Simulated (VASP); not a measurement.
# Ir4Pt (P4/mmm) in VASP: single point with PBE

Aim: the single point of Ir4Pt with PBE.

Program: VASP 6.6.1. These are calculated values, not measurements. Logs are shortened: lines on timing, memory, paths and dates and some standing lists are left out, and cuts for length are marked.

## (1) The cell of the first run

The structure is tetragonal, space group P4/mmm (No. 123). Conventional cell: a = 5.003 Å, b = 5.003 Å, c = 4.716 Å, α = 90.00°, β = 90.00°, γ = 90.00°. Within 3.1 Å of Ir (site symmetry 4/mmm) lie 6 Ir at 2.36 to 2.50 Å. Within 3.3 Å of Ir (site symmetry mmm) lie 2 Ir at 2.50 Å and 2 Pt at 2.50 Å. Within 3.1 Å of Ir (site symmetry 4/mmm) lie 2 Ir at 2.36 Å. Within 3.3 Å of Pt (site symmetry 4/mmm) lie 4 Ir at 2.50 Å.

The cell was generated, and may not be a known phase.

## (2) Single point, PBE

INCAR

```
PREC = Accurate
ENCUT = 500
EDIFF = 1E-6
ISMEAR = 0
SIGMA = 0.2
LREAL = False
LASPH = True
NELM = 120
ALGO = Normal
ISIF = 2
LWAVE = False
LCHARG = False
GGA = PE
NBANDS = 31
GGA_COMPAT = False
```

KPOINTS

```
Automatic mesh
0
Gamma
  4 4 4
```

POSCAR

```
Ir4Pt
1.0
    5.0028712817      0.0000000000      0.0000000000
    0.0000000000      5.0028712817      0.0000000000
    0.0000000000      0.0000000000      4.7155911074
Ir Pt
4 1
Direct
    0.0000000000      0.0000000000      0.0000000000
    0.0000000000      0.5000000000      0.0000000000
    0.5000000000      0.0000000000      0.0000000000
    0.0000000000      0.0000000000      0.5000000000
    0.5000000000      0.5000000000      0.0000000000
```

Potentials or basis: VASP PAW PBE potentials, release 64 (Ir, Pt).

On the command line:

```
$ cat potpaw_PBE.64/Ir/POTCAR potpaw_PBE.64/Pt/POTCAR > POTCAR
$ mpirun -np 1 vasp_std > vasp.out
```

OUTCAR:

```text
PREC = Accurate
   ENCUT = 500
   EDIFF = 1E-6
   ISMEAR = 0
   LREAL = False
   LASPH = True
   NELM = 120
   ISIF = 2
   GGA = PE

 ion  position               nearest neighbor table
   1  0.000  0.000  0.000-   4 2.36   4 2.36   2 2.50   3 2.50   2 2.50   3 2.50
   2  0.000  0.500  0.000-   1 2.50   5 2.50   1 2.50   5 2.50
   3  0.500  0.000  0.000-   1 2.50   5 2.50   5 2.50   1 2.50
   4  0.000  0.000  0.500-   1 2.36   1 2.36
   5  0.500  0.500  0.000-   2 2.50   3 2.50   3 2.50   2 2.50

  LATTYP: Found a simple tetragonal cell.
 ALAT       =     5.0028712817
 C/A-ratio  =     0.9425769407

  Lattice vectors:

 A1 = (   5.0028712817,   0.0000000000,   0.0000000000)
 A2 = (   0.0000000000,   5.0028712817,   0.0000000000)
 A3 = (   0.0000000000,   0.0000000000,   4.7155911074)

Analysis of symmetry for initial positions (statically):
=====================================================================
 Subroutine PRICEL returns:
 Original cell was already a primitive cell.

 Routine SETGRP: Setting up the symmetry group for a
 simple tetragonal supercell.

 Subroutine GETGRP returns: Found 16 space group operations
 (whereof 16 operations were pure point group operations)
 out of a pool of 16 trial point group operations.

The static configuration has the point symmetry D_4h.

Analysis of symmetry for dynamics (positions and initial velocities):
=====================================================================
 Subroutine PRICEL returns:
 Original cell was already a primitive cell.

 Routine SETGRP: Setting up the symmetry group for a
 simple tetragonal supercell.

 Subroutine GETGRP returns: Found 16 space group operations
 (whereof 16 operations were pure point group operations)
 out of a pool of 16 trial point group operations.

The dynamic configuration has the point symmetry D_4h.

 Subroutine INISYM returns: Found 16 space group operations
 (whereof 16 operations are pure point group operations),
 and found     1 'primitive' translations

----------------------------------------------------------------------------------------

                                     Primitive cell

  volume of cell :     118.0252

  direct lattice vectors                    reciprocal lattice vectors
     5.002871282  0.000000000  0.000000000     0.199885215  0.000000000  0.000000000
     0.000000000  5.002871282  0.000000000     0.000000000  0.199885215  0.000000000
     0.000000000  0.000000000  4.715591107     0.000000000  0.000000000  0.212062492

  length of vectors
     5.002871282  5.002871282  4.715591107     0.199885215  0.199885215  0.212062492

  position of ions in fractional coordinates (direct lattice)
     0.000000000  0.000000000  0.000000000
     0.000000000  0.500000000  0.000000000
     0.500000000  0.000000000  0.000000000
     0.000000000  0.000000000  0.500000000
     0.500000000  0.500000000  0.000000000

  ion indices of the primitive-cell ions
   primitive index   ion index
                 1           1
                 2           2
                 3           3
                 4           4
                 5           5

----------------------------------------------------------------------------------------

 KPOINTS: Automatic mesh

Automatic generation of k-mesh.
 Grid dimensions read from file:
 generate k-points for:    4    4    4

 Generating k-lattice:

  Cartesian coordinates                     Fractional coordinates (reciprocal lattice)
     0.049971304  0.000000000  0.000000000     0.250000000  0.000000000  0.000000000
     0.000000000  0.049971304  0.000000000     0.000000000  0.250000000  0.000000000
     0.000000000  0.000000000  0.053015623     0.000000000  0.000000000  0.250000000

  Length of vectors
     0.049971304  0.049971304  0.053015623

  Shift w.r.t. Gamma in fractional coordinates (k-lattice)
     0.000000000  0.000000000  0.000000000

 Subroutine IBZKPT returns following result:
 ===========================================

 Found     18 irreducible k-points:

 Following reciprocal coordinates:
            Coordinates               Weight
  0.000000  0.000000  0.000000      1.000000
  0.250000  0.000000  0.000000      4.000000
  0.500000  0.000000  0.000000      2.000000
  0.250000  0.250000  0.000000      4.000000
  0.500000  0.250000  0.000000      4.000000
  0.500000  0.500000  0.000000      1.000000
[... 10 lines left out ...]
  0.500000  0.250000  0.500000      4.000000
  0.500000  0.500000  0.500000      1.000000
   k-points           NKPTS =     18   k-points in BZ     NKDIM =     18   number of bands    NBANDS=     31
   number of dos      NEDOS =    301   number of ions     NIONS =      5
   total plane-waves  NPLWV =  46656
   dimension x,y,z NGX =    36 NGY =   36 NGZ =   36
   dimension x,y,z NGXF=    72 NGYF=   72 NGZF=   72
   ions per type =               4   1
   NGX,Y,Z   is equivalent  to a cutoff of  11.96, 11.96, 12.69 a.u.
   NGXF,Y,Z  is equivalent  to a cutoff of  23.93, 23.93, 25.38 a.u.
 SYSTEM =  unknown system
   PREC   = accura    normal or accurate (medium, high low for compatibility)
   ISTART =      0    job   : 0-new  1-cont  2-samecut
   ICHARG =      2    charge: 1-file 2-atom 10-const
   ISPIN  =      1    spin polarized calculation?
   LNONCOLLINEAR =      F non collinear calculations
   LSORBIT =      F    spin-orbit coupling
   LASPH  =      T    aspherical Exc in radial PAW
   ENCUT  =  500.0 eV  36.75 Ry    6.06 a.u.   9.12  9.12  8.60*2*pi/ulx,y,z
   NELM   =    120;   NELMIN=  2; NELMDL= -5     # of ELM steps
   EDIFF  = 0.1E-05   stopping-criterion for ELM
   LREAL  =      F    real-space projection
   EDIFFG = 0.1E-04   stopping-criterion for IOM
   NSW    =      0    number of steps for IOM
   IBRION =     -1    ionic relax: 0-MD 1-quasi-New 2-CG
   NFREE  =      0    steps in history (QN), initial steepest desc. (CG)
   ISIF   =      2    stress and relaxation
   ISYM   =      2    0-nonsym 1-usesym 2-fastsym
   POTIM  = 0.5000    time-step for ionic-motion
   TEBEG  =    0.0;   TEEND  =   0.0 temperature during run
   PSTRESS=    0.0 pullay stress
   NELECT =      46.0000    total number of electrons
   NUPDOWN=      -1.0000    fix difference up-down
   EMIN   =  10.00;   EMAX   =-10.00  energy-range for DOS
   EFERMI =   0.00;   METHOD = LEGACY
   ISMEAR =     0;   SIGMA  =   0.20  broadening in eV -4-tet -1-fermi 0-gaus
   EFERMI_NEDOS =   21; number of points for ismear=-14 and -15
   IALGO  =     38    algorithm
   IMIX   =      4    mixing-type and parameters
     AMIX     =   0.40;   BMIX     =  1.00
     AMIX_MAG =   1.60;   BMIX_MAG =  1.00
  volume/ion in A,a.u.               =      23.61       159.29
  Fermi-wavevector in a.u.,A,eV,Ry     =   1.195829  2.259790 19.456435  1.430008
  Thomas-Fermi vector in A             =   2.331785
   LORBIT       =      0    0 simple, 1 ext, 2 COOP (PROOUT), +10 PAW based schemes
   GGA     = PE    functional components
   LHFCALC =     F    Hartree Fock is set to
   AEXX    =    0.0000 exact exchange contribution
   IVDW    =     0    specifies the selected vdW correction
   LEPSILON=     F    determine dielectric tensor
   LRPA    =     F    only Hartree local field effects (RPA)
 non-spin polarized calculation
 Gauss-broadening in eV      SIGMA  =   0.20
  energy-cutoff  :      500.00
  volume of cell :      118.03
 maximum number of plane-waves:      3037
   NGX = 19   NGY = 19   NGZ = 17

 number of electron      46.0000005 magnetization

 Free energy of the ion-electron system (eV)
  ---------------------------------------------------
  ext. energy  EPLUGINS =         0.00000000
  ---------------------------------------------------
  free energy    TOTEN  =       -32.40605343 eV

  energy without entropy =      -32.25363684  energy(sigma->0) =      -32.32984514

 E-fermi :   3.9558     XC(G=0): -10.4784

 val. band max:        3.9312465847   @ k =   0.5000   0.0000   0.0000
 cond. band min:       3.9558610691   @ k =   0.2500   0.2500   0.5000
 fundamental gap:      0.0246144844
 Fermi energy:         3.9558167305

 k-point     1 :       0.0000    0.0000    0.0000
  band No.  band energies     occupation
      1      -4.2834      2.00000
      2      -3.1855      2.00000
      3      -2.5068      2.00000
      4      -2.3357      2.00000
      5      -1.8350      2.00000
      6      -1.8350      2.00000
[... 23 lines left out ...]
     30       9.8057      0.00000
     31      10.5974      0.00000

 k-point     2 :       0.2500    0.0000    0.0000
  band No.  band energies     occupation
      1      -3.9443      2.00000
      2      -3.0128      2.00000
      3      -2.0660      2.00000
      4      -1.9818      2.00000
      5      -1.8072      2.00000
      6      -1.7896      2.00000
[... 23 lines left out ...]
     30       9.9407      0.00000
     31      10.0532      0.00000

 k-point     3 :       0.5000    0.0000    0.0000
  band No.  band energies     occupation
      1      -3.6898      2.00000
      2      -2.6032      2.00000
      3      -2.3753      2.00000
      4      -1.7412      2.00000
      5      -1.2129      2.00000
      6      -0.8812      2.00000
[... 23 lines left out ...]
     30       8.9433      0.00000
     31       9.8802      0.00000

 k-point     4 :       0.2500    0.2500    0.0000
  band No.  band energies     occupation
      1      -3.7213      2.00000
      2      -2.5814      2.00000
      3      -1.6651      2.00000
      4      -1.5436      2.00000
      5      -1.5252      2.00000
      6      -1.5110      2.00000
[... 23 lines left out ...]
     30       7.9314      0.00000
     31      10.8846      0.00000

 k-point     5 :       0.5000    0.2500    0.0000
  band No.  band energies     occupation
      1      -3.5958      2.00000
      2      -1.8828      2.00000
      3      -1.5911      2.00000
      4      -1.4987      2.00000
      5      -1.2029      2.00000
      6      -0.6631      2.00000
[... 23 lines left out ...]
     30       9.1487      0.00000
     31      10.7675      0.00000
[... 338 lines left out ...]
     30       9.3186      0.00000
     31      10.1135      0.00000

 k-point    16 :       0.2500    0.2500    0.5000
  band No.  band energies     occupation
      1      -2.6246      2.00000
      2      -1.6332      2.00000
      3      -1.4942      2.00000
      4      -1.1534      2.00000
      5      -0.9965      2.00000
      6      -0.5582      2.00000
[... 23 lines left out ...]
     30       7.8052      0.00000
     31       7.8228      0.00000

 k-point    17 :       0.5000    0.2500    0.5000
  band No.  band energies     occupation
      1      -1.8223      2.00000
      2      -1.5655      2.00000
      3      -0.6303      2.00000
      4      -0.6016      2.00000
      5      -0.4217      2.00000
      6      -0.0683      2.00000
[... 23 lines left out ...]
     30       6.3028      0.00000
     31       6.8204      0.00000

 k-point    18 :       0.5000    0.5000    0.5000
  band No.  band energies     occupation
      1      -0.5310      2.00000
      2      -0.5024      2.00000
      3      -0.5024      2.00000
      4      -0.3793      2.00000
      5      -0.0527      2.00000
      6       0.1505      2.00000
[... 23 lines left out ...]
     30       5.2099      0.00000
     31       7.5012      0.00000

------------------------ aborting loop because EDIFF is reached ----------------------------------------

  FORCE on cell =-STRESS in cart. coord.  units (eV):
  Direction    XX          YY          ZZ          XY          YZ          ZX
  --------------------------------------------------------------------------------------
  -------------------------------------------------------------------------------------
  Total       -0.0492273     -0.0492273      0.0253035      0.0000000     -0.0000000      0.0000000
  in kB       -0.6682548     -0.6682548      0.3434914      0.0000000     -0.0000000      0.0000000
  external PRESSURE =      -0.3310060 kB  Pullay stress =       0.0000000 kB

 VOLUME and BASIS-vectors are now :
 -----------------------------------------------------------------------------
  energy-cutoff  :      500.00
  volume of cell :      118.03
      direct lattice vectors                 reciprocal lattice vectors
     5.002871282  0.000000000  0.000000000     0.199885215  0.000000000  0.000000000
     0.000000000  5.002871282  0.000000000     0.000000000  0.199885215  0.000000000
     0.000000000  0.000000000  4.715591107     0.000000000  0.000000000  0.212062492

 POSITION                                       TOTAL-FORCE (eV/Angst)
 -----------------------------------------------------------------------------------
      0.00000      0.00000      0.00000         0.000000      0.000000      0.000000
      0.00000      2.50144      0.00000         0.000000      0.000000      0.000000
      2.50144      0.00000      0.00000         0.000000      0.000000      0.000000
      0.00000      0.00000      2.35780         0.000000      0.000000      0.000000
      2.50144      2.50144      0.00000         0.000000      0.000000      0.000000
 -----------------------------------------------------------------------------------
    total drift:                                0.000000      0.000000     -0.000000

  FREE ENERGIE OF THE ION-ELECTRON SYSTEM (eV)
  ---------------------------------------------------
  free  energy   TOTEN  =       -32.4060534329 eV

  energy  without entropy=      -32.2536368380  energy(sigma->0) =      -32.32984514
```

It took 53 s on 1 thread of Intel Xeon 8481C, shared host; peak memory 0.23 GiB.

Results:

- Free energy: -32.4061 eV
- Pressure: 0.0 GPa
- Band gap on the k mesh: zero (bands 23 and 24 overlap by 2.01 eV)

Stress tensor (GPa, compression positive):
```
-0.07  0.00  0.00
 0.00 -0.07  0.00
 0.00  0.00  0.03
```

Caveat: spin-orbit coupling is left out, which moves the levels of the heavy elements.

The gap in the log of VASP goes by the Fermi energy; the results here count the filled bands.